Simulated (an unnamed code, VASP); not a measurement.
## Two plane-wave programs on Os

POSCAR

```
Os
1.0
    2.7393806551      0.0000000000      0.0000000000
   -1.3696903275      2.3723732379      0.0000000000
    0.0000000000      0.0000000000      4.3138178725
Os
2
Direct
    0.3333333333      0.6666666667      0.2500000000
    0.6666666667      0.3333333333      0.7500000000
```

The input INCAR.step1:

```
SYSTEM = Os
PREC = Accurate
ENCUT = 620
ISMEAR = -1
SIGMA = 0.1
LREAL = .FALSE.
LASPH = .TRUE.
NELM = 120
NBANDS = 23
GGA = PE
ALGO = Normal
EDIFF = 1E-5
LWAVE = .TRUE.
LCHARG = .FALSE.
GGA_COMPAT = .FALSE.
```

The input INCAR.step2:

```
SYSTEM = Os
PREC = Accurate
ENCUT = 620
EDIFF = 1E-6
ISMEAR = -1
SIGMA = 0.1
LREAL = .FALSE.
LASPH = .TRUE.
NELM = 120
ALGO = Normal
ISIF = 2
LWAVE = .FALSE.
LCHARG = .FALSE.
METAGGA = R2SCAN
LMIXTAU = .TRUE.
NBANDS = 23
ISTART = 1
GGA_COMPAT = .FALSE.
```

File KPOINTS:

```
regular mesh
0
G
  11 11 6
  0 0 0
```

Input for the unnamed code:

```yaml
crystal:
  lattice:
    - [2.7393806551, 0.0, 0.0]
    - [-1.3696903275, 2.3723732379, 0.0]
    - [0.0, 0.0, 4.3138178725]
  atoms:
    - { symbol: Os, position: [0.3333333333, 0.6666666667, 0.25] }
    - { symbol: Os, position: [0.6666666667, 0.3333333333, 0.75] }
hamiltonian:
  xc: r2scan
  pseudopotentials:
    kind: paw
    paw:
      Os: "pseudopotentials/Os.paw"
basis:
  ecutwfc: 500
  fft_grid_basis: typed
kpoints:
  mp_grid: { grid: [11, 11, 6], shift: [0, 0, 0] }
magnetization:
  spin_polarized: false
scf:
  occupations: { method: fermi_dirac, width: 0.1 }
  lower_state_search: "off"
output:
  stress: true
```

Alike in both runs: task single point; functional r2SCAN; k mesh 11 × 11 × 6; occupations fermi-dirac, width 0.1 eV; no spin polarisation.

|  | VASP | unnamed code |
| --- | --- | --- |
| version | VASP 6.6.1 | unnamed code |
| potentials or method | VASP PAW PBE potentials, release 64 (Os_sv_GW) | plane waves (500 eV) with PAW, scalar-relativistic |
| plane-wave cutoff (eV) | 620 | 500 |
| valence electrons in the cell | 32 | 32 |

```csv
,VASP,unnamed code,unnamed code less VASP
pressure (GPa),-0.6,0.2,+0.76
"traceless stress, the component that is largest in VASP (GPa)",0.96,0.96,-0.002
```

VASP's potentials were made for PBE, not for r2SCAN.

Neither program's run includes spin-orbit coupling.

Cost of the runs:

|  | unnamed code | VASP |
| --- | --- | --- |
| wall time | 2 s | not given |
| run on | 2 threads | 1 core |
| processor | Arm Neoverse V2 | Intel Xeon 6975P-C (Granite Rapids) |
| launch command | `dft run input.yaml --threads 2 --pin off --max-ram 5120MiB --backend cpu --events-out ev --progress --plain --runs-dir out` | `mpirun -np 1 vasp_std > vasp.out` |

Each time is that of a single run on a host shared with other jobs, which can slow it. A run may also have computed things that aren't shown. The unnamed code was a development build.
